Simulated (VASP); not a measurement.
# InGaSeS4 in VASP: a series of runs, part 2 of 2

VASP 6.6.1. Earlier steps stand in the parts before.

## 4. Single point, PBE

This run uses another cell than the first one, of 25.65 Å³/atom.

Contents of INCAR:

```
SYSTEM = InGaSeS4
  PREC = Accurate
  ENCUT = 500
  EDIFF = 1E-6
  ISMEAR = 0
  SIGMA = 0.15
  LREAL = .FALSE.
  LASPH = .TRUE.
  NELM = 120
  ALGO = Normal
  ISIF = 2
  LWAVE = .FALSE.
  LCHARG = .TRUE.
  GGA = PE
  LELF = .TRUE.
  LVHAR = .TRUE.
  NBANDS = 37
  GGA_COMPAT = .FALSE.
```

Contents of KPOINTS:

```
regular mesh
0
G
  2 2 3
  0 0 0
```

Contents of POSCAR:

```
InGaSeS4
1.0
    6.2291186673      0.0000000000      0.0000000000
    0.0000000000      6.2291186673      0.0000000000
    0.0000000000      0.0000000000      4.6267601599
In Ga Se S
1 1 1 4
Direct
    0.0000000000      0.0000000000      0.9699314757
    0.5000000000      0.5000000000      0.4762282614
    0.5000000000      0.5000000000     -0.0240766293
    0.6617038156      0.0000000000      0.4705206106
    0.3382961844      0.0000000000      0.4705206106
    0.0000000000      0.6617038156      0.4705206106
    0.0000000000      0.3382961844      0.4705206106
```

Potentials or basis: VASP PAW PBE potentials, release 64 (In_d, Ga_d, Se, S).

The run is started by

```
> cat potpaw_PBE.64/In_d/POTCAR potpaw_PBE.64/Ga_d/POTCAR potpaw_PBE.64/Se/POTCAR potpaw_PBE.64/S/POTCAR > POTCAR
> mpirun -np 1 vasp_std > vasp.out
```

OUTCAR:

```text
SYSTEM = InGaSeS4
   PREC = Accurate
   ENCUT = 500
   EDIFF = 1E-6
   ISMEAR = 0
   LREAL = .FALSE.
   LASPH = .TRUE.
   NELM = 120
   ISIF = 2
   GGA = PE

 ion  position               nearest neighbor table
   1  0.000  0.000  0.970-   4 3.13   5 3.13   6 3.13   7 3.13   4 3.13   5 3.13   6 3.13   7 3.13

   2  0.500  0.500  0.476-   3 2.31   3 2.31
   3  0.500  0.500  0.976-   2 2.31   2 2.31
   4  0.662  0.000  0.471-   5 2.01   1 3.13   1 3.13
   5  0.338  0.000  0.471-   4 2.01   1 3.13   1 3.13
   6  0.000  0.662  0.471-   7 2.01   1 3.13   1 3.13
   7  0.000  0.338  0.471-   6 2.01   1 3.13   1 3.13

  LATTYP: Found a simple tetragonal cell.
 ALAT       =     6.2291186673
 C/A-ratio  =     0.7427632073

  Lattice vectors:

 A1 = (   6.2291186673,   0.0000000000,   0.0000000000)
 A2 = (   0.0000000000,   6.2291186673,   0.0000000000)
 A3 = (   0.0000000000,   0.0000000000,   4.6267601599)

Analysis of symmetry for initial positions (statically):
=====================================================================
 Subroutine PRICEL returns:
 Original cell was already a primitive cell.

 Routine SETGRP: Setting up the symmetry group for a
 simple tetragonal supercell.

 Subroutine GETGRP returns: Found  8 space group operations
 (whereof  8 operations were pure point group operations)
 out of a pool of 16 trial point group operations.

The static configuration has the point symmetry C_4v.

Analysis of symmetry for dynamics (positions and initial velocities):
=====================================================================
 Subroutine PRICEL returns:
 Original cell was already a primitive cell.

 Routine SETGRP: Setting up the symmetry group for a
 simple tetragonal supercell.

 Subroutine GETGRP returns: Found  8 space group operations
 (whereof  8 operations were pure point group operations)
 out of a pool of 16 trial point group operations.

The dynamic configuration has the point symmetry C_4v.

 Subroutine INISYM returns: Found  8 space group operations
 (whereof  8 operations are pure point group operations),
[... 111 lines left out ...]
   LORBIT       =      0    0 simple, 1 ext, 2 COOP (PROOUT), +10 PAW based schemes
   GGA     = PE    functional components
   LHFCALC =     F    Hartree Fock is set to
   AEXX    =    0.0000 exact exchange contribution
   IVDW    =     0    specifies the selected vdW correction
   LEPSILON=     F    determine dielectric tensor
   LRPA    =     F    only Hartree local field effects (RPA)
 non-spin polarized calculation
 Gauss-broadening in eV      SIGMA  =   0.15
  energy-cutoff  :      500.00
  volume of cell :      179.53
 maximum number of plane-waves:      4582
 NGX is ok and might be reduce to    48

 number of electron      55.9999985 magnetization

 Free energy of the ion-electron system (eV)
  ---------------------------------------------------
  ext. energy  EPLUGINS =         0.00000000
  ---------------------------------------------------
  free energy    TOTEN  =       -24.37667335 eV

  energy without entropy =      -24.29753565  energy(sigma->0) =      -24.33710450

 E-fermi :   3.1339     XC(G=0):  -8.9099

 val. band max:        3.1334156725   @ k =   0.5000   0.0000   0.0000
 cond. band min:       3.1605801086   @ k =   0.5000   0.0000   0.3333
 fundamental gap:      0.0271644361
 Fermi energy:         3.1339325407

 k-point     1 :       0.0000    0.0000    0.0000
  band No.  band energies     occupation
      1     -12.3492      2.00000
      2     -12.1759      2.00000
      3     -11.9886      2.00000
      4     -11.9371      2.00000
      5     -11.9260      2.00000
      6     -11.9260      2.00000
[... 229 lines left out ...]
     36       8.5200      0.00000
     37       8.9245      0.00000

------------------------ aborting loop because EDIFF is reached ----------------------------------------

  FORCE on cell =-STRESS in cart. coord.  units (eV):
  Direction    XX          YY          ZZ          XY          YZ          ZX
  --------------------------------------------------------------------------------------
  -------------------------------------------------------------------------------------
  Total        0.0765194      0.0765194      0.5162132     -0.0000000      0.0000000      0.0000000
  in kB        0.6828921      0.6828921      4.6069074     -0.0000000      0.0000000      0.0000000
  external PRESSURE =       1.9908972 kB  Pullay stress =       0.0000000 kB

 VOLUME and BASIS-vectors are now :
 -----------------------------------------------------------------------------
  energy-cutoff  :      500.00
  volume of cell :      179.53
      direct lattice vectors                 reciprocal lattice vectors
     6.229118667  0.000000000  0.000000000     0.160536354  0.000000000  0.000000000
     0.000000000  6.229118667  0.000000000     0.000000000  0.160536354  0.000000000
     0.000000000  0.000000000  4.626760160     0.000000000  0.000000000  0.216133961

 POSITION                                       TOTAL-FORCE (eV/Angst)
 -----------------------------------------------------------------------------------
      0.00000      0.00000      4.48764        -0.000000      0.000000      0.005384
      3.11456      3.11456      2.20339        -0.000000     -0.000000     -0.012567
      3.11456      3.11456      4.51536        -0.000000     -0.000000     -0.005062
      4.12183      0.00000      2.17699        -0.154481     -0.000000      0.003061
      2.10729      0.00000      2.17699         0.154481      0.000000      0.003061
      0.00000      4.12183      2.17699        -0.000000     -0.154481      0.003061
      0.00000      2.10729      2.17699         0.000000      0.154481      0.003061
 -----------------------------------------------------------------------------------
    total drift:                                0.000000      0.000000     -0.001349

  FREE ENERGIE OF THE ION-ELECTRON SYSTEM (eV)
  ---------------------------------------------------
  free  energy   TOTEN  =       -24.3766733456 eV

  energy  without entropy=      -24.2975356540  energy(sigma->0) =      -24.33710450
```

It took 42 s on 1 thread of Intel Xeon 8481C, shared host; peak memory 0.29 GiB.

What came out:

| Item | Value |
| --- | --- |
| Free energy | -24.3767 eV |
| Pressure | 0.2 GPa |
| Largest force | 0.155 eV/Å |
| Band gap on the k mesh | zero (bands 28 and 29 overlap by 0.58 eV) |

Forces on the atoms (eV/Å):
```
In   0.000  0.000  0.005
Ga   0.000  0.000 -0.013
Se   0.000  0.000 -0.005
S   -0.154  0.000  0.003
S    0.154  0.000  0.003
S    0.000 -0.154  0.003
S    0.000  0.154  0.003
```

Levels at points of the mesh, in eV from the Fermi level:
```csv
k point,band 26,band 27,band 28,band 29,band 30,band 31
"(0.00, 0.00, 0.00)",-0.91,-0.91,-0.44,-0.44,1.65,2.56
"(0.50, 0.00, 0.00)",-0.91,-0.77,-0.62,-0.43,0.00,2.91
"(0.50, 0.50, 0.00)",-1.96,-1.40,0.14,0.14,0.33,1.77
```

Caveat: the k points lie up to 0.50 Å⁻¹ apart, too coarse for converged energies and pressures of a metal; spin-orbit coupling is left out, which moves the levels of the heavy elements.

## 5. Overview

```tsv
cell	k mesh	gap on the mesh (eV)	pressure (GPa)	largest force (eV/Å)
a = 5.295, b = 5.295, c = 5.232 Å, 7 atoms, atomic positions A	2 × 2 × 2	none	0.0	-
a = 5.068, b = 5.068, c = 7.557 Å, 7 atoms, atomic positions B	3 × 3 × 2	none	-0.1	0.22
a = 6.229, b = 6.229, c = 4.627 Å, 7 atoms, atomic positions C	2 × 2 × 3	none	0.2	0.15
```

Alike in all rows: task single point; level PBE; potentials or basis VASP PAW PBE potentials, release 64 (In_d, Ga_d, Se, S); no spin polarisation; cutoff (eV) 500; smearing gaussian 0.15 eV.

Caveats: all runs use coarse meshes; spin-orbit coupling is left out, which moves the levels of the heavy elements.

Total energies depend on the potentials used, so only differences within one code and one set of settings carry meaning.

The gap in the log of VASP goes by the Fermi energy; the results here count the filled bands.